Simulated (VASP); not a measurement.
# Bi (Fm-3m) in VASP: notebook

The runs below take Bi through single point, relaxation of cell and atoms, with PBE.

Program: VASP 6.6.1. These are calculated values, not measurements. Logs are shortened: lines on timing, memory, paths and dates and some standing lists are left out, and cuts for length are marked.

### 1 The cell of the first run

Symmetry: Fm-3m, No. 225, cubic system. The conventional cell has a = 4.629 Å, b = 4.629 Å, c = 4.629 Å, α = 90.00°, β = 90.00°, γ = 90.00°. Within 4.3 Å of Bi (site symmetry m-3m) lie 12 Bi at 3.27 Å.

### 2 Single point, PBE

The input, INCAR:

```
PREC     = Accurate       # precision mode
ENCUT    = 500            # plane-wave cutoff, eV
EDIFF    = 1E-6           # SCF threshold, eV
ISMEAR   = 0              # smearing method
SIGMA    = 0.1            # smearing width, eV
LREAL    = False          # projectors in reciprocal space
LASPH    = True           # aspherical terms in the spheres
NELM     = 120            # most SCF steps
ALGO     = Normal         # electronic algorithm
ISIF     = 2              # what is computed and relaxed
LWAVE    = False          # write WAVECAR
LCHARG   = True           # write CHGCAR
GGA      = PE             # functional
LELF     = True           # ELF
LVHAR    = True         
NBANDS   = 14             # bands
GGA_COMPAT= False
```

The input, KPOINTS:

```
Automatic mesh
0
Gamma
  6 6 6
```

The input, POSCAR:

```
Bi
1.0
    0.0000000000      2.3146225464      2.3146225464
    2.3146225464      0.0000000000      2.3146225464
    2.3146225464      2.3146225464      0.0000000000
Bi
1
Direct
    0.0000000000      0.0000000000      0.0000000000
```

Potentials or basis: VASP PAW PBE potentials, release 64 (Bi_d).

Run with:

```sh
$ cat potpaw_PBE.64/Bi_d/POTCAR > POTCAR
$ mpirun -np 1 vasp_std > vasp.out
```

OUTCAR:

```text
PREC = Accurate
   ENCUT = 500
   EDIFF = 1E-6
   ISMEAR = 0
   LREAL = False
   LASPH = True
   NELM = 120
   ISIF = 2
   GGA = PE

 ion  position               nearest neighbor table
   1  0.000  0.000  0.000-

  LATTYP: Found a face centered cubic cell.
 ALAT       =     4.6292450928

  Lattice vectors:

 A1 = (   0.0000000000,   2.3146225464,   2.3146225464)
 A2 = (   2.3146225464,   0.0000000000,   2.3146225464)
 A3 = (   2.3146225464,   2.3146225464,   0.0000000000)

Analysis of symmetry for initial positions (statically):
=====================================================================
 Subroutine PRICEL returns:
 Original cell was already a primitive cell.

 Routine SETGRP: Setting up the symmetry group for a
 face centered cubic supercell.

 Subroutine GETGRP returns: Found 48 space group operations
 (whereof 48 operations were pure point group operations)
 out of a pool of 48 trial point group operations.

The static configuration has the point symmetry O_h .

Analysis of symmetry for dynamics (positions and initial velocities):
=====================================================================
 Subroutine PRICEL returns:
 Original cell was already a primitive cell.

 Routine SETGRP: Setting up the symmetry group for a
 face centered cubic supercell.

 Subroutine GETGRP returns: Found 48 space group operations
 (whereof 48 operations were pure point group operations)
 out of a pool of 48 trial point group operations.

The dynamic configuration has the point symmetry O_h .

 Subroutine INISYM returns: Found 48 space group operations
 (whereof 48 operations are pure point group operations),
 and found     1 'primitive' translations

----------------------------------------------------------------------------------------

                                     Primitive cell

  volume of cell :      24.8011

  direct lattice vectors                    reciprocal lattice vectors
     0.000000000  2.314622546  2.314622546    -0.216017942  0.216017942  0.216017942
     2.314622546  0.000000000  2.314622546     0.216017942 -0.216017942  0.216017942
     2.314622546  2.314622546  0.000000000     0.216017942  0.216017942 -0.216017942

  length of vectors
     3.273370597  3.273370597  3.273370597     0.374154052  0.374154052  0.374154052

  position of ions in fractional coordinates (direct lattice)
     0.000000000  0.000000000  0.000000000

  ion indices of the primitive-cell ions
   primitive index   ion index
                 1           1

----------------------------------------------------------------------------------------

 KPOINTS: Automatic mesh

Automatic generation of k-mesh.
 Grid dimensions read from file:
 generate k-points for:    6    6    6

 Generating k-lattice:

  Cartesian coordinates                     Fractional coordinates (reciprocal lattice)
    -0.036002990  0.036002990  0.036002990     0.166666667  0.000000000  0.000000000
     0.036002990 -0.036002990  0.036002990     0.000000000  0.166666667  0.000000000
     0.036002990  0.036002990 -0.036002990     0.000000000  0.000000000  0.166666667

  Length of vectors
     0.062359009  0.062359009  0.062359009

  Shift w.r.t. Gamma in fractional coordinates (k-lattice)
     0.000000000  0.000000000  0.000000000

 Subroutine IBZKPT returns following result:
 ===========================================

 Found     16 irreducible k-points:

 Following reciprocal coordinates:
            Coordinates               Weight
  0.000000  0.000000  0.000000      1.000000
  0.166667  0.000000  0.000000      8.000000
  0.333333  0.000000  0.000000      8.000000
  0.500000  0.000000  0.000000      4.000000
  0.166667  0.166667  0.000000      6.000000
  0.333333  0.166667  0.000000     24.000000
[... 8 lines left out ...]
 -0.333333  0.333333  0.166667     24.000000
 -0.333333  0.500000  0.166667     12.000000
   k-points           NKPTS =     16   k-points in BZ     NKDIM =     16   number of bands    NBANDS=     14
   number of dos      NEDOS =    301   number of ions     NIONS =      1
   total plane-waves  NPLWV =  13824
   dimension x,y,z NGX =    24 NGY =   24 NGZ =   24
   dimension x,y,z NGXF=    48 NGYF=   48 NGZF=   48
   ions per type =               1
   NGX,Y,Z   is equivalent  to a cutoff of  12.19, 12.19, 12.19 a.u.
   NGXF,Y,Z  is equivalent  to a cutoff of  24.38, 24.38, 24.38 a.u.
 SYSTEM =  unknown system
   PREC   = accura    normal or accurate (medium, high low for compatibility)
   ISTART =      0    job   : 0-new  1-cont  2-samecut
   ICHARG =      2    charge: 1-file 2-atom 10-const
   ISPIN  =      1    spin polarized calculation?
   LNONCOLLINEAR =      F non collinear calculations
   LSORBIT =      F    spin-orbit coupling
   LASPH  =      T    aspherical Exc in radial PAW
   ENCUT  =  500.0 eV  36.75 Ry    6.06 a.u.   5.97  5.97  5.97*2*pi/ulx,y,z
   NELM   =    120;   NELMIN=  2; NELMDL= -5     # of ELM steps
   EDIFF  = 0.1E-05   stopping-criterion for ELM
   LREAL  =      F    real-space projection
   EDIFFG = 0.1E-04   stopping-criterion for IOM
   NSW    =      0    number of steps for IOM
   IBRION =     -1    ionic relax: 0-MD 1-quasi-New 2-CG
   NFREE  =      0    steps in history (QN), initial steepest desc. (CG)
   ISIF   =      2    stress and relaxation
   ISYM   =      2    0-nonsym 1-usesym 2-fastsym
   POTIM  = 0.5000    time-step for ionic-motion
   TEBEG  =    0.0;   TEEND  =   0.0 temperature during run
   PSTRESS=    0.0 pullay stress
   NELECT =      15.0000    total number of electrons
   NUPDOWN=      -1.0000    fix difference up-down
   EMIN   =  10.00;   EMAX   =-10.00  energy-range for DOS
   EFERMI =   0.00;   METHOD = LEGACY
   ISMEAR =     0;   SIGMA  =   0.10  broadening in eV -4-tet -1-fermi 0-gaus
   EFERMI_NEDOS =   21; number of points for ismear=-14 and -15
   IALGO  =     38    algorithm
   IMIX   =      4    mixing-type and parameters
     AMIX     =   0.40;   BMIX     =  1.00
     AMIX_MAG =   1.60;   BMIX_MAG =  1.00
  volume/ion in A,a.u.               =      24.80       167.37
  Fermi-wavevector in a.u.,A,eV,Ry     =   1.384464  2.616258 26.078847  1.916741
  Thomas-Fermi vector in A             =   2.508966
   LORBIT       =      0    0 simple, 1 ext, 2 COOP (PROOUT), +10 PAW based schemes
   GGA     = PE    functional components
   LHFCALC =     F    Hartree Fock is set to
   AEXX    =    0.0000 exact exchange contribution
   IVDW    =     0    specifies the selected vdW correction
   LEPSILON=     F    determine dielectric tensor
   LRPA    =     F    only Hartree local field effects (RPA)
 non-spin polarized calculation
 Gauss-broadening in eV      SIGMA  =   0.10
  energy-cutoff  :      500.00
  volume of cell :       24.80
 maximum number of plane-waves:       641
   NGX = 11   NGY = 11   NGZ = 11

 number of electron      15.0000000 magnetization

 Free energy of the ion-electron system (eV)
  ---------------------------------------------------
  ext. energy  EPLUGINS =         0.00000000
  ---------------------------------------------------
  free energy    TOTEN  =        -3.36428252 eV

  energy without entropy =       -3.35304371  energy(sigma->0) =       -3.35866311

 E-fermi :  11.4578     XC(G=0): -11.4289

 val. band max:       10.8347032073   @ k =  -0.1667   0.1667   0.0000
 cond. band min:      11.4792465916   @ k =  -0.3333   0.3333   0.1667
 fundamental gap:      0.6445433844
 Fermi energy:        11.4577800917

 k-point     1 :       0.0000    0.0000    0.0000
  band No.  band energies     occupation
      1     -12.1978      2.00000
      2     -12.1978      2.00000
      3     -12.1978      2.00000
      4     -12.0414      2.00000
      5     -12.0414      2.00000
      6      -4.2912      2.00000
      7      17.7643      0.00000
      8      17.7643      0.00000
      9      17.7643      0.00000
     10      19.9459      0.00000
     11      22.8587      0.00000
     12      23.2958      0.00000
     13      23.2958      0.00000
     14      23.2958      0.00000

 k-point     2 :       0.1667    0.0000    0.0000
  band No.  band energies     occupation
      1     -12.1973      2.00000
      2     -12.1649      2.00000
      3     -12.1649      2.00000
      4     -12.0346      2.00000
      5     -12.0346      2.00000
      6      -3.6690      2.00000
      7      13.0560      0.00000
      8      17.0941      0.00000
      9      17.0941      0.00000
     10      19.4945      0.00000
     11      23.3828      0.00000
     12      24.0228      0.00000
     13      24.0228      0.00000
     14      24.5258      0.00000

 k-point     3 :       0.3333    0.0000    0.0000
  band No.  band energies     occupation
      1     -12.2045      2.00000
      2     -12.1661      2.00000
      3     -12.1661      2.00000
      4     -11.9517      2.00000
      5     -11.9517      2.00000
      6      -1.8607      2.00000
      7       7.4648      2.00000
      8      16.0360      0.00000
      9      16.0360      0.00000
     10      19.3357      0.00000
     11      21.2100      0.00000
     12      22.4383      0.00000
     13      22.4383      0.00000
     14      27.2150      0.00000
[... 188 lines left out ...]
 k-point    15 :      -0.3333    0.3333    0.1667
  band No.  band energies     occupation
      1     -12.1925      2.00000
      2     -12.1485      2.00000
      3     -12.0481      2.00000
      4     -12.0069      2.00000
      5     -11.8934      2.00000
      6       1.1203      2.00000
      7       6.1506      2.00000
      8       9.1750      2.00000
      9      11.4792      0.76145
     10      19.8814      0.00000
     11      22.0637      0.00000
     12      25.1266      0.00000
     13      25.3288      0.00000
     14      29.1456      0.00000

 k-point    16 :      -0.3333    0.5000    0.1667
  band No.  band energies     occupation
      1     -12.2502      2.00000
      2     -12.1981      2.00000
      3     -11.9945      2.00000
      4     -11.9595      2.00000
      5     -11.8574      2.00000
      6       1.7404      2.00000
      7       6.3877      2.00000
      8       9.0541      2.00000
      9       9.8467      2.00000
     10      19.3407      0.00000
     11      20.0895      0.00000
     12      25.6855      0.00000
     13      26.4811      0.00000
     14      31.2317      0.00000

------------------------ aborting loop because EDIFF is reached ----------------------------------------

  FORCE on cell =-STRESS in cart. coord.  units (eV):
  Direction    XX          YY          ZZ          XY          YZ          ZX
  --------------------------------------------------------------------------------------
  -------------------------------------------------------------------------------------
  Total        3.4744319      3.4744319      3.4744319      0.0000000     -0.0000000      0.0000000
  in kB      224.4521919    224.4521919    224.4521919      0.0000000     -0.0000000      0.0000000
  external PRESSURE =     224.4521919 kB  Pullay stress =       0.0000000 kB

 VOLUME and BASIS-vectors are now :
 -----------------------------------------------------------------------------
  energy-cutoff  :      500.00
  volume of cell :       24.80
      direct lattice vectors                 reciprocal lattice vectors
     0.000000000  2.314622546  2.314622546    -0.216017942  0.216017942  0.216017942
     2.314622546  0.000000000  2.314622546     0.216017942 -0.216017942  0.216017942
     2.314622546  2.314622546  0.000000000     0.216017942  0.216017942 -0.216017942

 POSITION                                       TOTAL-FORCE (eV/Angst)
 -----------------------------------------------------------------------------------
      0.00000      0.00000      0.00000         0.000000      0.000000      0.000000
 -----------------------------------------------------------------------------------
    total drift:                               -0.000000      0.000000     -0.000000

  FREE ENERGIE OF THE ION-ELECTRON SYSTEM (eV)
  ---------------------------------------------------
  free  energy   TOTEN  =        -3.3642825192 eV

  energy  without entropy=       -3.3530437053  energy(sigma->0) =       -3.35866311
```

It took 5.7 s on 1 thread of Intel Xeon Platinum 8488C (Sapphire Rapids), shared host; peak memory 0.13 GiB.

What came out:

- Free energy: -3.3643 eV
- Pressure: 22.4 GPa

Caveat: the k points lie up to 0.39 Å⁻¹ apart; spin-orbit coupling is left out, which moves the levels of the heavy elements.

(Continued in part 2 of 2.)
